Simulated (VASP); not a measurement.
# Si (Fd-3m) in VASP: a series of runs

The runs below take Si through single point, with PBE-based global hybrid with 15 % exact exchange, PBE-based global hybrid with 30 % exact exchange.

Program: VASP 6.6.1. These are calculated values, not measurements. Logs are shortened: lines on timing, memory, paths and dates and some standing lists are left out, and cuts for length are marked.

### 1 The cell of the first run

Symmetry: Fd-3m, No. 227, cubic system. The conventional cell has a = 5.427 Å, b = 5.427 Å, c = 5.427 Å, α = 90.00°, β = 90.00°, γ = 90.00°. Within 3.1 Å of Si (site symmetry -43m) lie 4 Si at 2.35 Å.

### 2 Single point, PBE-based global hybrid with 15 % exact exchange

Contents of POSCAR:

```
Si
1.0
    0.0000000000      2.7135600000      2.7135600000
    2.7135600000      0.0000000000      2.7135600000
    2.7135600000      2.7135600000      0.0000000000
Si
2
Direct
    0.7500000000      0.7500000000      0.7500000000
    0.5000000000      0.5000000000      0.5000000000
```

Contents of INCAR.step1:

```
SYSTEM = Si
  PREC = Accurate
  ENCUT = 400
  EDIFF = 1E-5
  ISMEAR = 0
  SIGMA = 0.01
  LREAL = .False.
  LASPH = .True.
  NELM = 120
  ALGO = Normal
  ISIF = 2
  LWAVE = .True.
  LCHARG = .False.
  NBANDS = 11
  GGA = PE
  GGA_COMPAT = .False.
```

Contents of INCAR.step2:

```
SYSTEM = Si
  PREC = Accurate
  ENCUT = 400
  EDIFF = 1E-6
  ISMEAR = 0
  SIGMA = 0.01
  LREAL = .False.
  LASPH = .True.
  NELM = 120
  ALGO = Normal
  ISIF = 2
  LWAVE = .False.
  LCHARG = .False.
  GGA = PE
  LHFCALC = .True.
  AEXX = 0.15
  PRECFOCK = Normal
  NBANDS = 11
  ISTART = 1
  GGA_COMPAT = .False.
```

Contents of KPOINTS:

```
Automatic mesh
0
Gamma
  4 4 4
  0 0 0
```

Potentials or basis: VASP PAW PBE potentials, release 64 (Si).

On the command line:

```sh
> cat potpaw_PBE.64/Si/POTCAR > POTCAR
> cp INCAR.step1 INCAR
> mpirun -np 1 vasp_std > vasp.out
> cp INCAR.step2 INCAR
> mpirun -np 1 vasp_std > vasp.out
```

OUTCAR:

```text
SYSTEM = Si
   PREC = Accurate
   ENCUT = 400
   EDIFF = 1E-6
   ISMEAR = 0
   LREAL = .False.
   LASPH = .True.
   NELM = 120
   ISIF = 2
   GGA = PE
   LHFCALC = .True.
   AEXX = 0.15
   PRECFOCK = Normal
   ISTART = 1

 ion  position               nearest neighbor table
   1  0.750  0.750  0.750-   2 2.35   2 2.35   2 2.35   2 2.35
   2  0.500  0.500  0.500-   1 2.35   1 2.35   1 2.35   1 2.35

  LATTYP: Found a face centered cubic cell.
 ALAT       =     5.4271200000

  Lattice vectors:

 A1 = (   0.0000000000,   2.7135600000,   2.7135600000)
 A2 = (   2.7135600000,   0.0000000000,   2.7135600000)
 A3 = (   2.7135600000,   2.7135600000,   0.0000000000)

Analysis of symmetry for initial positions (statically):
=====================================================================
 Subroutine PRICEL returns:
 Original cell was already a primitive cell.

 Routine SETGRP: Setting up the symmetry group for a
 face centered cubic supercell.

 Subroutine GETGRP returns: Found 48 space group operations
 (whereof 24 operations were pure point group operations)
 out of a pool of 48 trial point group operations.

The static configuration has the point symmetry T_d .
 The point group associated with its full space group is O_h .

Analysis of symmetry for dynamics (positions and initial velocities):
=====================================================================
 Subroutine PRICEL returns:
 Original cell was already a primitive cell.

 Routine SETGRP: Setting up the symmetry group for a
 face centered cubic supercell.

 Subroutine GETGRP returns: Found 48 space group operations
 (whereof 24 operations were pure point group operations)
 out of a pool of 48 trial point group operations.

The dynamic configuration has the point symmetry T_d .
 The point group associated with its full space group is O_h .

 Subroutine INISYM returns: Found 48 space group operations
 (whereof 24 operations are pure point group operations),
 and found     1 'primitive' translations

----------------------------------------------------------------------------------------

                                     Primitive cell

  volume of cell :      39.9621

  direct lattice vectors                    reciprocal lattice vectors
     0.000000000  2.713560000  2.713560000    -0.184259792  0.184259792  0.184259792
     2.713560000  0.000000000  2.713560000     0.184259792 -0.184259792  0.184259792
     2.713560000  2.713560000  0.000000000     0.184259792  0.184259792 -0.184259792

  length of vectors
     3.837553354  3.837553354  3.837553354     0.319147321  0.319147321  0.319147321

  position of ions in fractional coordinates (direct lattice)
     0.750000000  0.750000000  0.750000000
     0.500000000  0.500000000  0.500000000

  ion indices of the primitive-cell ions
   primitive index   ion index
                 1           1
                 2           2

----------------------------------------------------------------------------------------

 KPOINTS: Automatic mesh

Automatic generation of k-mesh.
 Grid dimensions read from file:
 generate k-points for:    4    4    4

 Generating k-lattice:

  Cartesian coordinates                     Fractional coordinates (reciprocal lattice)
    -0.046064948  0.046064948  0.046064948     0.250000000  0.000000000  0.000000000
     0.046064948 -0.046064948  0.046064948     0.000000000  0.250000000  0.000000000
     0.046064948  0.046064948 -0.046064948     0.000000000  0.000000000  0.250000000

  Length of vectors
     0.079786830  0.079786830  0.079786830

  Shift w.r.t. Gamma in fractional coordinates (k-lattice)
     0.000000000  0.000000000  0.000000000

 Subroutine IBZKPT returns following result:
 ===========================================

 Found      8 irreducible k-points:

 Following reciprocal coordinates:
            Coordinates               Weight
  0.000000  0.000000  0.000000      1.000000
  0.250000  0.000000  0.000000      8.000000
  0.500000  0.000000  0.000000      4.000000
  0.250000  0.250000  0.000000      6.000000
  0.500000  0.250000  0.000000     24.000000
 -0.250000  0.250000  0.000000     12.000000
  0.500000  0.500000  0.000000      3.000000
 -0.250000  0.500000  0.250000      6.000000
   k-points           NKPTS =      8   k-points in BZ     NKDIM =     64   number of bands    NBANDS=     11
   number of dos      NEDOS =    301   number of ions     NIONS =      2
   total plane-waves  NPLWV =  21952
   dimension x,y,z NGX =    28 NGY =   28 NGZ =   28
   dimension x,y,z NGXF=    56 NGYF=   56 NGZF=   56
   ions per type =               2
   NGX,Y,Z   is equivalent  to a cutoff of  12.13, 12.13, 12.13 a.u.
   NGXF,Y,Z  is equivalent  to a cutoff of  24.26, 24.26, 24.26 a.u.
 SYSTEM =  Si
   PREC   = accura    normal or accurate (medium, high low for compatibility)
   ISTART =      1    job   : 0-new  1-cont  2-samecut
   ICHARG =      0    charge: 1-file 2-atom 10-const
   ISPIN  =      1    spin polarized calculation?
   LNONCOLLINEAR =      F non collinear calculations
   LSORBIT =      F    spin-orbit coupling
   LASPH  =      T    aspherical Exc in radial PAW
   ENCUT  =  400.0 eV  29.40 Ry    5.42 a.u.   6.26  6.26  6.26*2*pi/ulx,y,z
   NELM   =    120;   NELMIN=  2; NELMDL=  0     # of ELM steps
   EDIFF  = 0.1E-05   stopping-criterion for ELM
   LREAL  =      F    real-space projection
   EDIFFG = 0.1E-04   stopping-criterion for IOM
   NSW    =      0    number of steps for IOM
   IBRION =     -1    ionic relax: 0-MD 1-quasi-New 2-CG
   NFREE  =      0    steps in history (QN), initial steepest desc. (CG)
   ISIF   =      2    stress and relaxation
   ISYM   =      3    0-nonsym 1-usesym 2-fastsym
   POTIM  = 0.5000    time-step for ionic-motion
   TEBEG  =    0.0;   TEEND  =   0.0 temperature during run
   PSTRESS=    0.0 pullay stress
   NELECT =       8.0000    total number of electrons
   NUPDOWN=      -1.0000    fix difference up-down
   EMIN   =  10.00;   EMAX   =-10.00  energy-range for DOS
   EFERMI =   0.00;   METHOD = LEGACY
   ISMEAR =     0;   SIGMA  =   0.01  broadening in eV -4-tet -1-fermi 0-gaus
   EFERMI_NEDOS =   21; number of points for ismear=-14 and -15
   IALGO  =     38    algorithm
   IMIX   =      1    mixing-type and parameters
     AMIX     =   0.40;   BMIX     =  1.00
     AMIX_MAG =   1.60;   BMIX_MAG =  1.00
  volume/ion in A,a.u.               =      19.98       134.84
  Fermi-wavevector in a.u.,A,eV,Ry     =   0.957684  1.809760 12.478691  0.917158
  Thomas-Fermi vector in A             =   2.086724
   LORBIT       =      0    0 simple, 1 ext, 2 COOP (PROOUT), +10 PAW based schemes
   GGA     = PE    functional components
   LHFCALC =     T    Hartree Fock is set to
   PRECFOCK=normal    Normal, Fast or Accurate (Low or Medium for compatibility)
   ENCUT4O =  -1.0   cutoff for four orbital integrals eV
   NKREDX  =     1    reduce k-point grid by
   NKREDY  =     1    reduce k-point grid by
   NKREDZ  =     1    reduce k-point grid by
   AEXX    =    0.1500 exact exchange contribution
   HFSCREEN=    0.0000 screening length (either q_TF or 0.3 A-1)
   HFSCREENC=   0.0000 screening length for correlation (either q_TF or 0.3 A-1)
   ENCUTFOCK=  -1.0 apply spherical cutoff to Coloumb kernel
   IVDW    =     0    specifies the selected vdW correction
   LEPSILON=     F    determine dielectric tensor
   LRPA    =     F    only Hartree local field effects (RPA)
 non-spin polarized calculation
 Gauss-broadening in eV      SIGMA  =   0.01
  energy-cutoff  :      400.00
  volume of cell :       39.96
 maximum number of plane-waves:       740
 NGX is ok and might be reduce to    28

 number of electron       8.0000001 magnetization

 Free energy of the ion-electron system (eV)
  ---------------------------------------------------
  ext. energy  EPLUGINS =         0.00000000
  ---------------------------------------------------
  free energy    TOTEN  =       -12.32015868 eV

  energy without entropy =      -12.32015868  energy(sigma->0) =      -12.32015868

 E-fermi :   5.5389     XC(G=0):  -8.2234

 val. band max:        5.4335503563   @ k =   0.0000   0.0000   0.0000
 cond. band min:       6.9352141667   @ k =   0.5000   0.5000   0.0000
 fundamental gap:      1.5016638104
 Fermi energy:         5.5389063955

 k-point     1 :       0.0000    0.0000    0.0000
  band No.  band energies     occupation
      1      -7.3683      2.00000
      2       5.4335      2.00000
      3       5.4335      2.00000
      4       5.4336      2.00000
      5       8.9014      0.00000
      6       8.9014      0.00000
      7       8.9014      0.00000
      8       9.8766      0.00000
      9      14.2530      0.00000
     10      14.2530      0.00000
     11      14.3628      0.00000

 k-point     2 :       0.2500    0.0000    0.0000
  band No.  band energies     occupation
      1      -6.5139      2.00000
      2       1.2746      2.00000
      3       4.6373      2.00000
      4       4.6373      2.00000
      5       8.3749      0.00000
      6       9.8862      0.00000
      7       9.8862      0.00000
      8      13.4863      0.00000
      9      13.6893      0.00000
     10      13.6893      0.00000
     11      15.4459      0.00000

 k-point     3 :       0.5000    0.0000    0.0000
  band No.  band energies     occupation
      1      -4.8705      2.00000
      2      -2.0208      2.00000
      3       4.1571      2.00000
      4       4.1571      2.00000
      5       7.8655      0.00000
      6       9.7010      0.00000
      7       9.7010      0.00000
      8      14.1527      0.00000
      9      17.2120      0.00000
     10      17.2120      0.00000
     11      18.0212      0.00000
[... 43 lines left out ...]
 k-point     7 :       0.5000    0.5000    0.0000
  band No.  band energies     occupation
      1      -2.9237      2.00000
      2      -2.9237      2.00000
      3       2.3879      2.00000
      4       2.3879      2.00000
      5       6.9352      0.00000
      6       6.9352      0.00000
      7      16.8643      0.00000
      8      16.8643      0.00000
      9      17.6501      0.00000
     10      17.6501      0.00000
     11      19.2241      0.00000

 k-point     8 :      -0.2500    0.5000    0.2500
  band No.  band energies     occupation
      1      -2.7461      2.00000
      2      -2.7461      2.00000
      3       1.3534      2.00000
      4       1.3534      2.00000
      5      10.6220      0.00000
      6      10.6220      0.00000
      7      11.4876      0.00000
      8      11.4876      0.00000
      9      17.2994      0.00000
     10      17.2994      0.00000
     11      19.7905      0.00000

------------------------ aborting loop because EDIFF is reached ----------------------------------------

  FORCE on cell =-STRESS in cart. coord.  units (eV):
  Direction    XX          YY          ZZ          XY          YZ          ZX
  --------------------------------------------------------------------------------------
  -------------------------------------------------------------------------------------
  Total        0.3800075      0.3800075      0.3800075      0.0000000      0.0000000      0.0000000
  in kB       15.2354228     15.2354228     15.2354228      0.0000000      0.0000000      0.0000000
  external PRESSURE =      15.2354228 kB  Pullay stress =       0.0000000 kB

 VOLUME and BASIS-vectors are now :
 -----------------------------------------------------------------------------
  energy-cutoff  :      400.00
  volume of cell :       39.96
      direct lattice vectors                 reciprocal lattice vectors
     0.000000000  2.713560000  2.713560000    -0.184259792  0.184259792  0.184259792
     2.713560000  0.000000000  2.713560000     0.184259792 -0.184259792  0.184259792
     2.713560000  2.713560000  0.000000000     0.184259792  0.184259792 -0.184259792

 POSITION                                       TOTAL-FORCE (eV/Angst)
 -----------------------------------------------------------------------------------
      4.07034      4.07034      4.07034         0.000000      0.000000      0.000000
      2.71356      2.71356      2.71356        -0.000000     -0.000000     -0.000000
 -----------------------------------------------------------------------------------
    total drift:                                0.000000      0.000000     -0.000000

  FREE ENERGIE OF THE ION-ELECTRON SYSTEM (eV)
  ---------------------------------------------------
  free  energy   TOTEN  =       -12.3201586813 eV

  energy  without entropy=      -12.3201586813  energy(sigma->0) =      -12.32015868
```

It took 64 s on 1 thread of Intel Xeon 8481C, shared host; peak memory 0.15 GiB.

What came out:

```yaml
Free_energy: -12.3202 eV
Pressure: 1.5 GPa
Band_gap_on_the_k_mesh: 1.50 eV (least direct gap 3.47 eV)
```

Caveat: the k points lie up to 0.50 Å⁻¹ apart; the PAW data sets were made with another functional, which shifts forces and pressure a little. A k mesh can miss the band edges.

(Continued in part 2 of 2.)
